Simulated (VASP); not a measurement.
Wanted: the native input for a VASP 6.6.1 run.

| Property | Result |
| --- | --- |
| Task | single point |
| Functional | PBE |
| Potentials or basis | VASP PAW PBE potentials, release 64 (Ta_pv, S, N) |
| Cutoff | 600 eV |
| k mesh | 4 × 2 × 2 |
| Occupations | gaussian, width 0.15 eV |
| Spin | no spin polarisation |
| Dipole correction | no |
| Further INCAR settings | ALGO = Normal; EDIFF = 1e-06; NBANDS = 33 |

The structure of Ta2SN4 lies in POSCAR:

```
Ta2SN4
1.0
    3.0921460870     -0.0409981471      0.0012623346
    0.0677937425      5.2648613137     -1.5285697568
    0.0037636562      0.2445460726      6.2069146732
Ta S N
2 1 4
Direct
    0.0000000000      0.5000000000      0.5000000000
    0.5000000000      0.0000000000      0.5000000000
    0.0000000000      0.0000000000      0.0000000000
    0.5002126275      0.6303554185      0.3380825787
    0.4997873725      0.3696445815      0.6619174213
   -0.0002714647      0.8902488133      0.6923627532
    1.0002714647      0.1097511867      0.3076372468
```

The cell was generated, and may not be a known phase.

The input as run:

INCAR

```
  PREC = Accurate
  ENCUT = 600
  EDIFF = 1E-6
  ISMEAR = 0
  SIGMA = 0.15
  LREAL = False
  LASPH = True
  NELM = 120
  ALGO = Normal
  ISIF = 2
  LWAVE = False
  LCHARG = False
  GGA = PE
  NBANDS = 33
  GGA_COMPAT = False
```

KPOINTS

```
Automatic mesh
0
Gamma
  4 2 2
```

Potentials or basis: VASP PAW PBE potentials, release 64 (Ta_pv, S, N).

Launch:

```sh
$ cat potpaw_PBE.64/Ta_pv/POTCAR potpaw_PBE.64/S/POTCAR potpaw_PBE.64/N/POTCAR > POTCAR
$ mpirun -np 1 vasp_std > vasp.out
```

Results of the run:

```json
{"Pressure": "0.4 GPa", "Largest force": "0.089 eV/Å", "Band gap on the k mesh": "zero (bands 24 and 25 overlap by 0.78 eV)"}
```

Caveat: the k points lie up to 0.59 Å⁻¹ apart, too coarse for converged energies and pressures of a metal; spin-orbit coupling is left out, which moves the levels of the heavy elements.

Wall time 70 s on 1 thread of Intel Xeon 8481C, with other jobs on the host, peak memory 0.27 GiB.
